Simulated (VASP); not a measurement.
# RaS (Pm-3m) in VASP: settings compared

The runs below take RaS through single point, with r2SCAN, r2SCAN+D4.

Program: VASP 6.6.1. These are calculated values, not measurements. Logs are shortened: lines on timing, memory, paths and dates and some standing lists are left out, and cuts for length are marked.

## 1. The cell of the first run

It takes space group Pm-3m (No. 221, cubic). The conventional cell has a = 3.914 Å, b = 3.914 Å, c = 3.914 Å, α = 90.00°, β = 90.00°, γ = 90.00°. Ra (site symmetry m-3m) has 8 S at 3.39 Å and 6 Ra at 3.91 Å within 4.5 Å. Within 4.5 Å of S (site symmetry m-3m) lie 8 Ra at 3.39 Å and 6 S at 3.91 Å.

## 2. Single point, r2SCAN (29.99 Å³/atom)

File POSCAR:

```
RaS
1.0
    3.9142911781      0.0000000000      0.0000000000
    0.0000000000      3.9142911781      0.0000000000
    0.0000000000      0.0000000000      3.9142911781
Ra S
1 1
Direct
    0.0000000000      0.0000000000      0.0000000000
    0.5000000000      0.5000000000      0.5000000000
```

File INCAR.step1:

```
PREC = Accurate ; ENCUT = 550
ISMEAR = 0 ; SIGMA = 0.05
LREAL = F ; LASPH = T
NELM = 120 ; NBANDS = 15
GGA = PE ; ALGO = Normal
EDIFF = 1E-5 ; LWAVE = T
LCHARG = F ; GGA_COMPAT = F
```

File INCAR.step2:

```
PREC = Accurate ; ENCUT = 550
EDIFF = 1E-6 ; ISMEAR = 0
SIGMA = 0.05 ; LREAL = F
LASPH = T ; NELM = 120
ALGO = Normal ; ISIF = 2
LWAVE = F ; LCHARG = F
METAGGA = R2SCAN ; LMIXTAU = T
NBANDS = 15 ; ISTART = 1
GGA_COMPAT = F
```

File KPOINTS:

```
Automatic mesh
0
Gamma
  6 6 6
```

Potentials or basis: VASP PAW PBE potentials, release 64 (Ra_sv, S).

On the command line:

```bash
cat potpaw_PBE.64/Ra_sv/POTCAR potpaw_PBE.64/S/POTCAR > POTCAR
cp INCAR.step1 INCAR
mpirun -np 1 vasp_std > vasp.out
cp INCAR.step2 INCAR
mpirun -np 1 vasp_std > vasp.out
```

OUTCAR:

```text
PREC = Accurate
   ENCUT = 550
   EDIFF = 1E-6
   ISMEAR = 0
   LREAL = F
   LASPH = T
   NELM = 120
   ISIF = 2
   METAGGA = R2SCAN
   ISTART = 1

 ion  position               nearest neighbor table
   1  0.000  0.000  0.000-
   2  0.500  0.500  0.500-

  LATTYP: Found a simple cubic cell.
 ALAT       =     3.9142911781

  Lattice vectors:

 A1 = (   3.9142911781,   0.0000000000,   0.0000000000)
 A2 = (   0.0000000000,   3.9142911781,   0.0000000000)
 A3 = (   0.0000000000,   0.0000000000,   3.9142911781)

Analysis of symmetry for initial positions (statically):
=====================================================================
 Subroutine PRICEL returns:
 Original cell was already a primitive cell.

 Routine SETGRP: Setting up the symmetry group for a
 simple cubic supercell.

 Subroutine GETGRP returns: Found 48 space group operations
 (whereof 48 operations were pure point group operations)
 out of a pool of 48 trial point group operations.

The static configuration has the point symmetry O_h .

Analysis of symmetry for dynamics (positions and initial velocities):
=====================================================================
 Subroutine PRICEL returns:
 Original cell was already a primitive cell.

 Routine SETGRP: Setting up the symmetry group for a
 simple cubic supercell.

 Subroutine GETGRP returns: Found 48 space group operations
 (whereof 48 operations were pure point group operations)
 out of a pool of 48 trial point group operations.

The dynamic configuration has the point symmetry O_h .

 Subroutine INISYM returns: Found 48 space group operations
 (whereof 48 operations are pure point group operations),
 and found     1 'primitive' translations

----------------------------------------------------------------------------------------

                                     Primitive cell

  volume of cell :      59.9735

  direct lattice vectors                    reciprocal lattice vectors
     3.914291178  0.000000000  0.000000000     0.255474096  0.000000000  0.000000000
     0.000000000  3.914291178  0.000000000     0.000000000  0.255474096  0.000000000
     0.000000000  0.000000000  3.914291178     0.000000000  0.000000000  0.255474096

  length of vectors
     3.914291178  3.914291178  3.914291178     0.255474096  0.255474096  0.255474096

[... 76 lines left out ...]
   LREAL  =      F    real-space projection
   EDIFFG = 0.1E-04   stopping-criterion for IOM
   NSW    =      0    number of steps for IOM
   IBRION =     -1    ionic relax: 0-MD 1-quasi-New 2-CG
   NFREE  =      0    steps in history (QN), initial steepest desc. (CG)
   ISIF   =      2    stress and relaxation
   ISYM   =      2    0-nonsym 1-usesym 2-fastsym
   POTIM  = 0.5000    time-step for ionic-motion
   TEBEG  =    0.0;   TEEND  =   0.0 temperature during run
   PSTRESS=    0.0 pullay stress
   NELECT =      16.0000    total number of electrons
   NUPDOWN=      -1.0000    fix difference up-down
   EMIN   =  10.00;   EMAX   =-10.00  energy-range for DOS
[... 5 lines left out ...]
     AMIX     =   0.40;   BMIX     =  1.00
     AMIX_MAG =   1.60;   BMIX_MAG =  1.00
  volume/ion in A,a.u.               =      29.99       202.36
  Fermi-wavevector in a.u.,A,eV,Ry     =   1.053889  1.991562 15.111757  1.110683
  Thomas-Fermi vector in A             =   2.189028
   LORBIT       =      0    0 simple, 1 ext, 2 COOP (PROOUT), +10 PAW based schemes
   METAGGA = R2SCAN    functional components
   LHFCALC =     F    Hartree Fock is set to
   AEXX    =    0.0000 exact exchange contribution
   IVDW    =     0    specifies the selected vdW correction
   LEPSILON=     F    determine dielectric tensor
   LRPA    =     F    only Hartree local field effects (RPA)
 non-spin polarized calculation
 Gauss-broadening in eV      SIGMA  =   0.05
  energy-cutoff  :      550.00
  volume of cell :       59.97
 maximum number of plane-waves:      1791
 NGX is ok and might be reduce to    30
   NGX = 15   NGY = 15   NGZ = 15

 number of electron      16.0000001 magnetization

 Free energy of the ion-electron system (eV)
  ---------------------------------------------------
  ext. energy  EPLUGINS =         0.00000000
  ---------------------------------------------------
  free energy    TOTEN  =       -76.68436597 eV

  energy without entropy =      -76.68436597  energy(sigma->0) =      -76.68436597

 E-fermi :   4.0434     XC(G=0): -10.0383

 val. band max:        3.8373176472   @ k =   0.0000   0.0000   0.0000
 cond. band min:       6.1292310346   @ k =   0.0000   0.0000   0.0000
 fundamental gap:      2.2919133875
 Fermi energy:         4.0433749200

 k-point     1 :       0.0000    0.0000    0.0000
  band No.  band energies     occupation
      1     -25.7394      2.00000
      2      -7.5044      2.00000
      3      -6.6564      2.00000
      4      -6.6564      2.00000
      5      -6.6564      2.00000
      6       3.8373      2.00000
      7       3.8373      2.00000
      8       3.8373      2.00000
      9       6.1292      0.00000
     10       6.1292      0.00000
     11       7.8059      0.00000
     12      12.0956      0.00000
     13      12.0956      0.00000
     14      12.0956      0.00000
[... 329 lines left out ...]
      2      -7.4555      2.00000
      3      -7.4555      2.00000
      4      -7.4555      2.00000
      5      -6.7669      2.00000
      6       1.2959      2.00000
      7       1.2959      2.00000
      8       1.2959      2.00000
      9      12.5154      0.00000
     10      12.5154      0.00000
     11      12.5154      0.00000
     12      12.6143      0.00000
     13      12.6143      0.00000
     14      12.6143      0.00000
     15      14.6551      0.00000

------------------------ aborting loop because EDIFF is reached ----------------------------------------

  FORCE on cell =-STRESS in cart. coord.  units (eV):
  Direction    XX          YY          ZZ          XY          YZ          ZX
  --------------------------------------------------------------------------------------
  -------------------------------------------------------------------------------------
  Total        0.3560084      0.3560084      0.3560084     -0.0000000     -0.0000000      0.0000000
  in kB        9.5106778      9.5106778      9.5106778     -0.0000000     -0.0000000      0.0000000
  external PRESSURE =       9.5106778 kB  Pullay stress =       0.0000000 kB

 VOLUME and BASIS-vectors are now :
 -----------------------------------------------------------------------------
  energy-cutoff  :      550.00
  volume of cell :       59.97
      direct lattice vectors                 reciprocal lattice vectors
     3.914291178  0.000000000  0.000000000     0.255474096  0.000000000  0.000000000
     0.000000000  3.914291178  0.000000000     0.000000000  0.255474096  0.000000000
     0.000000000  0.000000000  3.914291178     0.000000000  0.000000000  0.255474096

 POSITION                                       TOTAL-FORCE (eV/Angst)
 -----------------------------------------------------------------------------------
      0.00000      0.00000      0.00000         0.000000      0.000000      0.000000
      1.95715      1.95715      1.95715         0.000000      0.000000      0.000000
 -----------------------------------------------------------------------------------
    total drift:                                0.000000     -0.000000     -0.000000

  FREE ENERGIE OF THE ION-ELECTRON SYSTEM (eV)
  ---------------------------------------------------
  free  energy   TOTEN  =       -76.6843659663 eV

  energy  without entropy=      -76.6843659663  energy(sigma->0) =      -76.68436597
```

OSZICAR.step1:

```text
N       E                     dE             d eps       ncg     rms          rms(c)
DAV:   1     0.111649774046E+03    0.11165E+03   -0.65453E+03   600   0.980E+02
DAV:   2    -0.128568845711E+01   -0.11294E+03   -0.10551E+03   769   0.192E+02
DAV:   3    -0.936649804172E+01   -0.80808E+01   -0.80029E+01   859   0.586E+01
DAV:   4    -0.955638344105E+01   -0.18989E+00   -0.18953E+00   899   0.108E+01
DAV:   5    -0.956405805940E+01   -0.76746E-02   -0.76743E-02   973   0.168E+00    0.925E+00
DAV:   6    -0.901040391163E+01    0.55365E+00   -0.81409E-01   754   0.493E+00    0.652E+00
DAV:   7    -0.898782585656E+01    0.22578E-01   -0.32171E-01   803   0.308E+00    0.518E+00
DAV:   8    -0.898992113378E+01   -0.20953E-02   -0.45340E-02   834   0.126E+00    0.135E+00
DAV:   9    -0.899039571864E+01   -0.47458E-03   -0.13720E-03   877   0.282E-01    0.287E-01
DAV:  10    -0.899033247353E+01    0.63245E-04   -0.18247E-04   797   0.922E-02    0.268E-01
DAV:  11    -0.899037269193E+01   -0.40218E-04   -0.18083E-04   804   0.862E-02    0.128E-01
DAV:  12    -0.899037401957E+01   -0.13276E-05   -0.15453E-05   716   0.295E-02
   1 F= -.89903740E+01 E0= -.89903740E+01  d E =-.606651E-18
```

Run time: 45 s. Hardware: 1 thread of Intel Xeon Platinum 8488C (Sapphire Rapids), shared host; peak memory 0.18 GiB.

Results:

```yaml
Free_energy: -76.6844 eV
Pressure: 1.0 GPa
Band_gap_on_the_k_mesh: 2.29 eV
```

Levels at points of the mesh, in eV from the valence-band top:
```
           k point  band 6  band 7  band 8  band 9  band 10  band 11
(0.00, 0.00, 0.00)    0.00    0.00    0.00    2.29     2.29     3.97
(0.50, 0.00, 0.00)   -2.78   -0.60   -0.60    3.48     5.90     6.97
(0.50, 0.50, 0.00)   -1.01   -1.01   -0.09    2.88     4.29     5.56
(0.50, 0.50, 0.50)   -2.54   -2.54   -2.54    8.68     8.68     8.68
```

Caveat: the PAW data sets were made with another functional, which shifts forces and pressure a little; spin-orbit coupling is left out, which moves the levels of the heavy elements. A k mesh can miss the band edges.

## 3. Single point, r2SCAN (30.60 Å³/atom)

This run uses another cell than the first one, of 30.60 Å³/atom.

File POSCAR:

```
RaS
1.0
    3.9407398938      0.0000000000      0.0000000000
    0.0000000000      3.9407398938      0.0000000000
    0.0000000000      0.0000000000      3.9407398938
Ra S
1 1
Direct
    0.0000000000      0.0000000000      0.0000000000
    0.5000000000      0.5000000000      0.5000000000
```

File INCAR.step1:

```
SYSTEM = RaS
PREC = Accurate
ENCUT = 550
ISMEAR = 0
SIGMA = 0.05
LREAL = .FALSE.
LASPH = .TRUE.
NELM = 120
NBANDS = 15
GGA = PE
ALGO = Normal
EDIFF = 1E-5
LWAVE = .TRUE.
LCHARG = .FALSE.
GGA_COMPAT = .FALSE.
```

File INCAR.step2:

```
SYSTEM = RaS
PREC = Accurate
ENCUT = 550
EDIFF = 1E-6
ISMEAR = 0
SIGMA = 0.05
LREAL = .FALSE.
LASPH = .TRUE.
NELM = 120
ALGO = Normal
ISIF = 2
LWAVE = .FALSE.
LCHARG = .TRUE.
METAGGA = R2SCAN
LMIXTAU = .TRUE.
LELF = .TRUE.
LVHAR = .TRUE.
NBANDS = 15
ISTART = 1
GGA_COMPAT = .FALSE.
```

File KPOINTS:

```
regular mesh
0
G
  6 6 6
  0 0 0
```

Potentials or basis: VASP PAW PBE potentials, release 64 (Ra_sv, S).

On the command line:

```bash
cat potpaw_PBE.64/Ra_sv/POTCAR potpaw_PBE.64/S/POTCAR > POTCAR
cp INCAR.step1 INCAR
mpirun -np 1 vasp_std > vasp.out
cp INCAR.step2 INCAR
mpirun -np 1 vasp_std > vasp.out
```

OUTCAR:

```text
SYSTEM = RaS
   PREC = Accurate
   ENCUT = 550
   EDIFF = 1E-6
   ISMEAR = 0
   LREAL = .FALSE.
   LASPH = .TRUE.
   NELM = 120
   ISIF = 2
   METAGGA = R2SCAN
   ISTART = 1

 ion  position               nearest neighbor table
   1  0.000  0.000  0.000-
   2  0.500  0.500  0.500-

  LATTYP: Found a simple cubic cell.
 ALAT       =     3.9407398938

  Lattice vectors:

 A1 = (   3.9407398938,   0.0000000000,   0.0000000000)
[... 538 lines left out ...]

------------------------ aborting loop because EDIFF is reached ----------------------------------------

  FORCE on cell =-STRESS in cart. coord.  units (eV):
  Direction    XX          YY          ZZ          XY          YZ          ZX
  --------------------------------------------------------------------------------------
  -------------------------------------------------------------------------------------
  Total       -0.0077856     -0.0077856     -0.0077856      0.0000000      0.0000000     -0.0000000
  in kB       -0.2038296     -0.2038296     -0.2038296      0.0000000      0.0000000     -0.0000000
  external PRESSURE =      -0.2038296 kB  Pullay stress =       0.0000000 kB

 VOLUME and BASIS-vectors are now :
 -----------------------------------------------------------------------------
  energy-cutoff  :      550.00
  volume of cell :       61.20
      direct lattice vectors                 reciprocal lattice vectors
     3.940739894  0.000000000  0.000000000     0.253759453  0.000000000  0.000000000
     0.000000000  3.940739894  0.000000000     0.000000000  0.253759453  0.000000000
     0.000000000  0.000000000  3.940739894     0.000000000  0.000000000  0.253759453

 POSITION                                       TOTAL-FORCE (eV/Angst)
 -----------------------------------------------------------------------------------
      0.00000      0.00000      0.00000         0.000000      0.000000      0.000000
      1.97037      1.97037      1.97037         0.000000      0.000000      0.000000
 -----------------------------------------------------------------------------------
    total drift:                                0.000000     -0.000000     -0.000000

  FREE ENERGIE OF THE ION-ELECTRON SYSTEM (eV)
  ---------------------------------------------------
  free  energy   TOTEN  =       -76.6880176556 eV

  energy  without entropy=      -76.6880176556  energy(sigma->0) =      -76.68801766
```

OSZICAR.step1:

```text
N       E                     dE             d eps       ncg     rms          rms(c)
DAV:   1     0.109089785646E+03    0.10909E+03   -0.65117E+03   600   0.981E+02
DAV:   2    -0.745078181193E+00   -0.10983E+03   -0.10304E+03   747   0.198E+02
DAV:   3    -0.934642769417E+01   -0.86013E+01   -0.84757E+01   881   0.599E+01
DAV:   4    -0.956957179676E+01   -0.22314E+00   -0.22286E+00   824   0.114E+01
DAV:   5    -0.958026929509E+01   -0.10697E-01   -0.10697E-01   982   0.202E+00    0.888E+00
DAV:   6    -0.901470051173E+01    0.56557E+00   -0.81351E-01   747   0.495E+00    0.630E+00
DAV:   7    -0.899238518309E+01    0.22315E-01   -0.31686E-01   803   0.305E+00    0.510E+00
DAV:   8    -0.899459026609E+01   -0.22051E-02   -0.43814E-02   818   0.124E+00    0.150E+00
DAV:   9    -0.899525035055E+01   -0.66008E-03   -0.16938E-03   884   0.317E-01    0.246E-01
DAV:  10    -0.899518626518E+01    0.64085E-04   -0.19391E-04   865   0.965E-02    0.304E-01
DAV:  11    -0.899523739023E+01   -0.51125E-04   -0.19919E-04   803   0.931E-02    0.120E-01
DAV:  12    -0.899523975362E+01   -0.23634E-05   -0.20214E-05   768   0.323E-02
   1 F= -.89952398E+01 E0= -.89952398E+01  d E =-.419902E-12
```

It took 46 s on 1 thread of Intel Xeon Platinum 8488C (Sapphire Rapids), shared host; peak memory 0.19 GiB.

What came out:

| Quantity | Value |
| --- | --- |
| Free energy | -76.6880 eV |
| Pressure | 0.0 GPa |
| Band gap on the k mesh | 2.33 eV |

Levels at points of the mesh, in eV from the valence-band top:
```
           k point  band 5  band 6  band 7  band 8  band 9  band 10  band 11  band 12
(0.00, 0.00, 0.00)  -10.54    0.00    0.00    0.00    2.33     2.33     3.83     8.18
(0.50, 0.00, 0.00)   -9.53   -2.71   -0.56   -0.56    3.48     5.94     6.85     8.15
(0.50, 0.50, 0.00)  -10.26   -1.00   -1.00   -0.07    2.87     4.25     5.54     5.54
(0.50, 0.50, 0.50)  -10.57   -2.46   -2.46   -2.46    8.53     8.53     8.53     8.65
```

Caveat: the PAW data sets were made with another functional, which shifts forces and pressure a little; spin-orbit coupling is left out, which moves the levels of the heavy elements.

## 4. Single point, r2SCAN+D4

This run uses another cell than the first one, of 30.60 Å³/atom.

POSCAR is that of step 3.

File INCAR.step1:

```
PREC = Accurate ; ENCUT = 550
ISMEAR = 0 ; SIGMA = 0.05
LREAL = F ; LASPH = T
NELM = 120 ; NBANDS = 15
GGA = PE ; ALGO = Normal
EDIFF = 1E-5 ; LWAVE = T
LCHARG = F ; GGA_COMPAT = F
```

File INCAR.step2:

```
PREC = Accurate ; ENCUT = 550
EDIFF = 1E-6 ; ISMEAR = 0
SIGMA = 0.05 ; LREAL = F
LASPH = T ; NELM = 120
ALGO = Normal ; ISIF = 2
LWAVE = F ; LCHARG = T
METAGGA = R2SCAN ; LMIXTAU = T
IVDW = 13 ; VDW_S6 = 1.0
VDW_S8 = 0.6018749 ; VDW_A1 = 0.51559235
VDW_A2 = 5.77342911 ; LELF = T
LVHAR = T ; NBANDS = 15
ISTART = 1 ; GGA_COMPAT = F
```

File KPOINTS:

```
Automatic mesh
0
Gamma
  6 6 6
```

On the command line:

```bash
cat potpaw_PBE.64/Ra_sv/POTCAR potpaw_PBE.64/S/POTCAR > POTCAR
cp INCAR.step1 INCAR
mpirun -np 1 vasp_std > vasp.out
cp INCAR.step2 INCAR
mpirun -np 1 vasp_std > vasp.out
```

Run time: 47 s. Hardware: 1 thread of Intel Xeon Platinum 8488C (Sapphire Rapids), shared host; peak memory 0.19 GiB.

Results (log left out):

- Free energy: -76.9172 eV
- Pressure: -0.6 GPa
- Band gap on the k mesh: 2.33 eV
- Dispersion energy per atom: -0.115 eV

Levels at points of the mesh, in eV from the valence-band top:
```tsv
k point	band 6	band 7	band 8	band 9	band 10	band 11
(0.00, 0.00, 0.00)	0.00	0.00	0.00	2.33	2.33	3.83
(0.50, 0.00, 0.00)	-2.71	-0.56	-0.56	3.48	5.94	6.85
(0.50, 0.50, 0.00)	-1.00	-1.00	-0.07	2.87	4.25	5.54
(0.50, 0.50, 0.50)	-2.46	-2.46	-2.46	8.53	8.53	8.53
```

Caveat: the PAW data sets were made with another functional, which shifts forces and pressure a little; spin-orbit coupling is left out, which moves the levels of the heavy elements. A k mesh can miss the band edges.

(Part 1 of 2 ends here.)
